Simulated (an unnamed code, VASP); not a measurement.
One calculation of WC, two programs

```
W C
1.0
     2.90050    0.00000    0.00000
    -1.45025    2.51191    0.01884
     0.00000    0.02122    2.82900
W C
1 1
Cartesian
  0.0000 0.0000 0.0000
  1.4503 0.8479 1.4208
```

Change from the starting cell: strain +0.0150 x Voigt [0, 0, 0, 1, 0, 0], atoms carried along.

Alike in both runs: task single point; functional PBE; k mesh 18 × 18 × 16; occupations gaussian, width 0.15 eV; no spin polarisation.

|  | VASP | unnamed code |
| --- | --- | --- |
| version | VASP 6.6.1 | unnamed code |
| potentials or method | VASP PAW PBE potentials, release 64 (W_sv, C) | scalar-relativistic, plane waves, PAW |
| plane-wave cutoff (eV) | 520 | 420 |
| valence electrons in the cell | 18 | 18 |

```tsv
	VASP	unnamed code	unnamed code less VASP
gap on the k mesh at the Fermi level (eV)	none	none	-
pressure (GPa)	9.7	8.6	-1.16
traceless stress, the component that is largest in VASP (GPa)	-4.83	-4.81	+0.019
rms of the force components (eV/Å)	0.004	0.004	0.0000
```

Atom by atom the forces differ by 0.000 eV/Å (rms over components). A gap of «none» marks a metal or a gap that the smearing closes.

Spin-orbit coupling is off throughout.

How long it took:

|  | VASP | unnamed code |
| --- | --- | --- |
| wall time | not given | 15 s |
| run on | 1 core | 1 thread |
| processor | Intel Xeon 6975P-C (Granite Rapids) | AMD EPYC 9R45 (Zen 5) |
| launch command | `mpirun -np 1 vasp_std > vasp.out` | `dft run input.yaml --threads 1 --pin off --max-ram 2560MiB --backend cpu --events-out ev --progress --plain --runs-dir out` |

Each run was timed once on a host shared with other jobs, which can slow it. A run may also have computed things that aren't shown. The unnamed code was a development build. These times show the scale of the cost.
